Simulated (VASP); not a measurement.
# ZrGe in VASP: single point with PBE

Aim: the single point of ZrGe with PBE.

All numbers are computed with VASP 6.6.1; they aren't measurements. Logs are shortened: lines on timing, memory, paths and dates and some standing lists are left out, and cuts for length are marked.

## Step 1: The cell of the first run

The cell holds a sheet with vacuum, 2 atoms: a = 4.191 Å, b = 4.191 Å, c = 14.000 Å, α = 90.00°, β = 90.00°, γ = 108.40°.

The cell was generated, and may not be a known phase.

## Step 2: Single point, PBE

Input file INCAR:

```
SYSTEM = ZrGe
PREC     = Accurate       ! precision mode
ENCUT    = 410            ! plane-wave cutoff, eV
EDIFF    = 1E-6           ! SCF threshold, eV
ISMEAR   = 0              ! smearing method
SIGMA    = 0.1            ! smearing width, eV
LREAL    = .False.        ! projectors in reciprocal space
LASPH    = .True.         ! aspherical terms in the spheres
NELM     = 120            ! most SCF steps
ALGO     = Normal         ! electronic algorithm
ISIF     = 2              ! what is computed and relaxed
LWAVE    = .False.        ! write WAVECAR
LCHARG   = .True.         ! write CHGCAR
LDIPOL   = .True.       
IDIPOL   = 3            
DIPOL    = 0.5 0.5 0.500
GGA      = PE             ! functional
LELF     = .True.         ! ELF
LVHAR    = .True.       
LVACPOTAV= .True.       
NBANDS   = 20             ! bands
GGA_COMPAT= .False.      
NELMDL   = -8
```

Input file KPOINTS:

```
regular mesh
0
Gamma
  4 4 1
  0 0 0
```

Input file POSCAR:

```
ZrGe
1.0
    4.1908330000      0.0000000000      0.0000000000
   -1.3230900000      3.9764950000      0.0000000000
    0.0000000000      0.0000000000     14.0000000000
Zr Ge
1 1
Direct
    0.0000000000      0.0000000000      0.5000000000
    0.5000000000      0.5000000000      0.5000000000
```

Potentials or basis: VASP PAW PBE potentials, release 64 (Zr_sv, Ge_d).

Run with:

```
$ cat potpaw_PBE.64/Zr_sv/POTCAR potpaw_PBE.64/Ge_d/POTCAR > POTCAR
$ mpirun -np 1 vasp_std > vasp.out
```

OUTCAR:

```text
SYSTEM = ZrGe
   PREC = Accurate
   ENCUT = 410
   EDIFF = 1E-6
   ISMEAR = 0
   LREAL = .False.
   LASPH = .True.
   NELM = 120
   ISIF = 2
   GGA = PE
   NELMDL = -8

 ion  position               nearest neighbor table
   1  0.000  0.000  0.500-   2 2.45   2 2.45   2 3.40   2 3.40
   2  0.500  0.500  0.500-   1 2.45   1 2.45   1 3.40   1 3.40

  LATTYP: Found a base centered orthorhombic cell.
 ALAT       =     4.9026995012
 B/A-ratio  =     1.3866288802
 C/A-ratio  =     2.8555696707

  Lattice vectors:

 A1 = (   4.1908330000,   0.0000000000,   0.0000000000)
 A2 = (  -1.3230900000,   3.9764950000,   0.0000000000)
 A3 = (   0.0000000000,   0.0000000000,  14.0000000000)

Analysis of symmetry for initial positions (statically):
=====================================================================
 Subroutine PRICEL returns:
 Original cell was already a primitive cell.

 Routine SETGRP: Setting up the symmetry group for a
 base centered orthorhombic supercell.

 Subroutine GETGRP returns: Found  8 space group operations
 (whereof  8 operations were pure point group operations)
 out of a pool of  8 trial point group operations.

The static configuration has the point symmetry D_2h.

Analysis of symmetry for dynamics (positions and initial velocities):
=====================================================================
 Subroutine PRICEL returns:
 Original cell was already a primitive cell.

 Routine SETGRP: Setting up the symmetry group for a
 base centered orthorhombic supercell.

 Subroutine GETGRP returns: Found  8 space group operations
 (whereof  8 operations were pure point group operations)
 out of a pool of  8 trial point group operations.

The dynamic configuration has the point symmetry D_2h.

 Subroutine INISYM returns: Found  8 space group operations
 (whereof  8 operations are pure point group operations),
 and found     1 'primitive' translations

----------------------------------------------------------------------------------------

                                     Primitive cell

  volume of cell :     233.3076

  direct lattice vectors                    reciprocal lattice vectors
     4.190833000  0.000000000  0.000000000     0.238616046  0.079394166  0.000000000
    -1.323090000  3.976495000  0.000000000     0.000000000  0.251477746  0.000000000
     0.000000000  0.000000000 14.000000000     0.000000000  0.000000000  0.071428571

  length of vectors
     4.190833000  4.190832809 14.000000000     0.251477735  0.251477746  0.071428571

  position of ions in fractional coordinates (direct lattice)
     0.000000000  0.000000000  0.500000000
     0.500000000  0.500000000  0.500000000

  ion indices of the primitive-cell ions
   primitive index   ion index
                 1           1
                 2           2

----------------------------------------------------------------------------------------

 KPOINTS: regular mesh

Automatic generation of k-mesh.
 Grid dimensions read from file:
 generate k-points for:    4    4    1

 Generating k-lattice:

  Cartesian coordinates                     Fractional coordinates (reciprocal lattice)
     0.059654012  0.019848542  0.000000000     0.250000000  0.000000000  0.000000000
     0.000000000  0.062869437  0.000000000     0.000000000  0.250000000  0.000000000
     0.000000000  0.000000000  0.071428571     0.000000000  0.000000000  1.000000000

  Length of vectors
     0.062869434  0.062869437  0.071428571

  Shift w.r.t. Gamma in fractional coordinates (k-lattice)
     0.000000000  0.000000000  0.000000000

 Subroutine IBZKPT returns following result:
 ===========================================

 Found      7 irreducible k-points:

 Following reciprocal coordinates:
            Coordinates               Weight
  0.000000  0.000000  0.000000      1.000000
  0.250000  0.000000  0.000000      4.000000
  0.500000  0.000000  0.000000      2.000000
  0.250000  0.250000  0.000000      2.000000
  0.500000  0.250000  0.000000      4.000000
 -0.250000  0.250000  0.000000      2.000000
  0.500000  0.500000  0.000000      1.000000
   k-points           NKPTS =      7   k-points in BZ     NKDIM =      7   number of bands    NBANDS=     20
   number of dos      NEDOS =    301   number of ions     NIONS =      2
   total plane-waves  NPLWV =  75264
   dimension x,y,z NGX =    28 NGY =   28 NGZ =   96
   dimension x,y,z NGXF=    56 NGYF=   56 NGZF=  192
   ions per type =               1   1
   NGX,Y,Z   is equivalent  to a cutoff of  11.11, 11.11, 11.40 a.u.
   NGXF,Y,Z  is equivalent  to a cutoff of  22.21, 22.21, 22.80 a.u.
 SYSTEM =  ZrGe
   PREC   = accura    normal or accurate (medium, high low for compatibility)
   ISTART =      0    job   : 0-new  1-cont  2-samecut
   ICHARG =      2    charge: 1-file 2-atom 10-const
   ISPIN  =      1    spin polarized calculation?
   LNONCOLLINEAR =      F non collinear calculations
   LSORBIT =      F    spin-orbit coupling
   LASPH  =      T    aspherical Exc in radial PAW
   ENCUT  =  410.0 eV  30.13 Ry    5.49 a.u.   6.92  6.92 23.11*2*pi/ulx,y,z
   NELM   =    120;   NELMIN=  2; NELMDL= -8     # of ELM steps
   EDIFF  = 0.1E-05   stopping-criterion for ELM
   LREAL  =      F    real-space projection
   EDIFFG = 0.1E-04   stopping-criterion for IOM
   NSW    =      0    number of steps for IOM
   IBRION =     -1    ionic relax: 0-MD 1-quasi-New 2-CG
   NFREE  =      0    steps in history (QN), initial steepest desc. (CG)
   ISIF   =      2    stress and relaxation
   ISYM   =      2    0-nonsym 1-usesym 2-fastsym
   POTIM  = 0.5000    time-step for ionic-motion
   TEBEG  =    0.0;   TEEND  =   0.0 temperature during run
   PSTRESS=    0.0 pullay stress
   NELECT =      26.0000    total number of electrons
   NUPDOWN=      -1.0000    fix difference up-down
   EMIN   =  10.00;   EMAX   =-10.00  energy-range for DOS
   EFERMI =   0.00;   METHOD = LEGACY
   ISMEAR =     0;   SIGMA  =   0.10  broadening in eV -4-tet -1-fermi 0-gaus
   EFERMI_NEDOS =   21; number of points for ismear=-14 and -15
   IALGO  =     38    algorithm
   IMIX   =      4    mixing-type and parameters
     AMIX     =   0.40;   BMIX     =  1.00
     AMIX_MAG =   1.60;   BMIX_MAG =  1.00
  volume/ion in A,a.u.               =     116.65       787.22
  Fermi-wavevector in a.u.,A,eV,Ry     =   0.787813  1.488750  8.444441  0.620649
  Thomas-Fermi vector in A             =   1.892629
   LORBIT       =      0    0 simple, 1 ext, 2 COOP (PROOUT), +10 PAW based schemes
   GGA     = PE    functional components
   LHFCALC =     F    Hartree Fock is set to
   AEXX    =    0.0000 exact exchange contribution
   IVDW    =     0    specifies the selected vdW correction
   LEPSILON=     F    determine dielectric tensor
   LRPA    =     F    only Hartree local field effects (RPA)
 non-spin polarized calculation
 Gauss-broadening in eV      SIGMA  =   0.10
  energy-cutoff  :      410.00
  volume of cell :      233.31
 maximum number of plane-waves:      4422
   NGX = 13   NGY = 13   NGZ = 47

 dipolmoment           0.000000      0.000000     -0.000000 electrons x Angstroem

 number of electron      25.9999996 magnetization

 dipolmoment           0.000000      0.000000      0.000000 electrons x Angstroem

 Free energy of the ion-electron system (eV)
  ---------------------------------------------------
  ext. energy  EPLUGINS =         0.00000000
  ---------------------------------------------------
  free energy    TOTEN  =       -10.36453562 eV

  energy without entropy =      -10.35341368  energy(sigma->0) =      -10.35897465

 E-fermi :  -1.4334     XC(G=0):  -3.2970

 val. band max:       -1.6683528878   @ k =   0.5000   0.5000   0.0000
 cond. band min:      -1.4294089958   @ k =   0.5000   0.5000   0.0000
 fundamental gap:      0.2389438920
 Fermi energy:        -1.4333563613

 k-point     1 :       0.0000    0.0000    0.0000
  band No.  band energies     occupation
      1     -51.4413      2.00000
      2     -29.8006      2.00000
      3     -29.4264      2.00000
      4     -29.1998      2.00000
      5     -25.3374      2.00000
      6     -25.3119      2.00000
      7     -25.3094      2.00000
      8     -25.3017      2.00000
      9     -25.2828      2.00000
     10     -10.0996      2.00000
     11      -2.6137      2.00000
     12      -1.9505      2.00000
     13      -1.7990      2.00000
     14      -1.2911      0.04418
     15      -0.9841      0.00000
     16      -0.4496      0.00000
     17      -0.0039      0.00000
     18       0.1048      0.00000
     19       1.7521      0.00000
     20       2.1348      0.00000

 k-point     2 :       0.2500    0.0000    0.0000
  band No.  band energies     occupation
      1     -51.4400      2.00000
      2     -29.8011      2.00000
      3     -29.4385      2.00000
      4     -29.2575      2.00000
      5     -25.3151      2.00000
      6     -25.3097      2.00000
      7     -25.2974      2.00000
      8     -25.2769      2.00000
      9     -25.2670      2.00000
     10      -9.5015      2.00000
     11      -3.3410      2.00000
     12      -3.0355      2.00000
     13      -2.5383      2.00000
     14      -1.3086      0.07779
     15      -0.6788      0.00000
     16      -0.6495      0.00000
     17      -0.0339      0.00000
     18       2.1396      0.00000
     19       2.3631      0.00000
     20       2.7850      0.00000

 k-point     3 :       0.5000    0.0000    0.0000
  band No.  band energies     occupation
      1     -51.4388      2.00000
      2     -29.8016      2.00000
      3     -29.4517      2.00000
      4     -29.3121      2.00000
      5     -25.3136      2.00000
      6     -25.3100      2.00000
      7     -25.2932      2.00000
      8     -25.2711      2.00000
      9     -25.2033      2.00000
     10      -8.5875      2.00000
     11      -4.8942      2.00000
     12      -3.5394      2.00000
     13      -3.3147      2.00000
     14      -1.0719      0.00000
     15      -0.7481      0.00000
     16       0.4705      0.00000
     17       1.2488      0.00000
     18       2.3950      0.00000
     19       2.4459      0.00000
     20       3.6731      0.00000

 k-point     4 :       0.2500    0.2500    0.0000
  band No.  band energies     occupation
      1     -51.4388      2.00000
      2     -29.8017      2.00000
      3     -29.4495      2.00000
      4     -29.3140      2.00000
      5     -25.3141      2.00000
      6     -25.3100      2.00000
      7     -25.2932      2.00000
      8     -25.2711      2.00000
      9     -25.2036      2.00000
     10      -8.6870      2.00000
     11      -4.3957      2.00000
     12      -3.5145      2.00000
     13      -3.2342      2.00000
     14      -1.1156      0.00001
     15      -1.0511      0.00000
     16      -0.4421      0.00000
     17       1.3597      0.00000
     18       2.0784      0.00000
     19       2.9328      0.00000
     20       3.0146      0.00000

 k-point     5 :       0.5000    0.2500    0.0000
  band No.  band energies     occupation
      1     -51.4389      2.00000
      2     -29.7988      2.00000
      3     -29.4578      2.00000
      4     -29.2669      2.00000
      5     -25.3143      2.00000
      6     -25.3103      2.00000
      7     -25.2977      2.00000
      8     -25.2744      2.00000
      9     -25.2667      2.00000
     10      -9.0747      2.00000
     11      -3.9056      2.00000
     12      -2.9517      2.00000
     13      -2.7797      2.00000
     14      -1.2682      0.01950
     15      -0.9944      0.00000
     16       0.3698      0.00000
     17       0.7006      0.00000
     18       1.2595      0.00000
     19       2.8790      0.00000
     20       3.5378      0.00000

 k-point     6 :      -0.2500    0.2500    0.0000
  band No.  band energies     occupation
      1     -51.4401      2.00000
      2     -29.7983      2.00000
      3     -29.4461      2.00000
      4     -29.2094      2.00000
      5     -25.3372      2.00000
      6     -25.3101      2.00000
      7     -25.3099      2.00000
      8     -25.3019      2.00000
      9     -25.2801      2.00000
     10      -9.7379      2.00000
     11      -3.3101      2.00000
     12      -2.3872      2.00000
     13      -1.7186      1.99995
     14      -1.2198      0.00253
     15      -1.2175      0.00226
     16      -0.3098      0.00000
     17       0.1769      0.00000
     18       2.2396      0.00000
     19       2.4707      0.00000
     20       2.5776      0.00000

 k-point     7 :       0.5000    0.5000    0.0000
  band No.  band energies     occupation
      1     -51.4389      2.00000
      2     -29.7960      2.00000
      3     -29.4650      2.00000
      4     -29.2189      2.00000
      5     -25.3371      2.00000
      6     -25.3106      2.00000
      7     -25.3096      2.00000
      8     -25.3023      2.00000
      9     -25.2776      2.00000
     10      -9.4292      2.00000
     11      -3.4057      2.00000
     12      -1.6684      1.99911
     13      -1.4294      0.95548
     14      -1.3965      0.60258
     15      -1.0351      0.00000
     16      -0.9190      0.00000
     17       0.1164      0.00000
     18       0.6643      0.00000
     19       3.4408      0.00000
     20       3.9663      0.00000

------------------------ aborting loop because EDIFF is reached ----------------------------------------

  FORCE on cell =-STRESS in cart. coord.  units (eV):
  Direction    XX          YY          ZZ          XY          YZ          ZX
  --------------------------------------------------------------------------------------
  -------------------------------------------------------------------------------------
  Total       -2.8998622      2.3516853     -0.0748753      7.8916601      0.0000000      0.0000000
  in kB      -19.9140276     16.1495696     -0.5141863     54.1938647      0.0000000      0.0000000
  external PRESSURE =      -1.4262148 kB  Pullay stress =       0.0000000 kB

 VOLUME and BASIS-vectors are now :
 -----------------------------------------------------------------------------
  energy-cutoff  :      410.00
  volume of cell :      233.31
      direct lattice vectors                 reciprocal lattice vectors
     4.190833000  0.000000000  0.000000000     0.238616046  0.079394166  0.000000000
    -1.323090000  3.976495000  0.000000000     0.000000000  0.251477746  0.000000000
     0.000000000  0.000000000 14.000000000     0.000000000  0.000000000  0.071428571

 POSITION                                       TOTAL-FORCE (eV/Angst)
 -----------------------------------------------------------------------------------
      0.00000      0.00000      7.00000         0.000000      0.000000      0.000000
      1.43387      1.98825      7.00000        -0.000000      0.000000      0.000000
 -----------------------------------------------------------------------------------
    total drift:                                0.000000      0.000000      0.000000

  FREE ENERGIE OF THE ION-ELECTRON SYSTEM (eV)
  ---------------------------------------------------
  free  energy   TOTEN  =       -10.3645356173 eV

  energy  without entropy=      -10.3534136751  energy(sigma->0) =      -10.35897465

 vacuum level on the upper side and lower side of the slab         2.224         2.224
```

Wall time 38 s (1 thread of Intel Xeon 8481C, shared host); peak memory 0.26 GiB.

What came out:

| Item | Value |
| --- | --- |
| Free energy | -10.3645 eV |
| Band gap on the k mesh | 0.03 eV |

Levels at points of the mesh, in eV from the valence-band top:
```tsv
k point	band 9	band 10	band 11	band 12	band 13	band 14	band 15	band 16	band 17	band 18
(0.00, 0.00, 0.00)	-23.85	-8.67	-1.18	-0.52	-0.37	0.14	0.45	0.98	1.43	1.53
(0.50, 0.00, 0.00)	-23.77	-7.16	-3.46	-2.11	-1.89	0.36	0.68	1.90	2.68	3.82
(0.50, 0.50, 0.00)	-23.85	-8.00	-1.98	-0.24	0.00	0.03	0.39	0.51	1.55	2.09
```

Caveat: the smearing spreads over this small gap.

The gap in the log of VASP goes by the Fermi energy; the results here count the filled bands.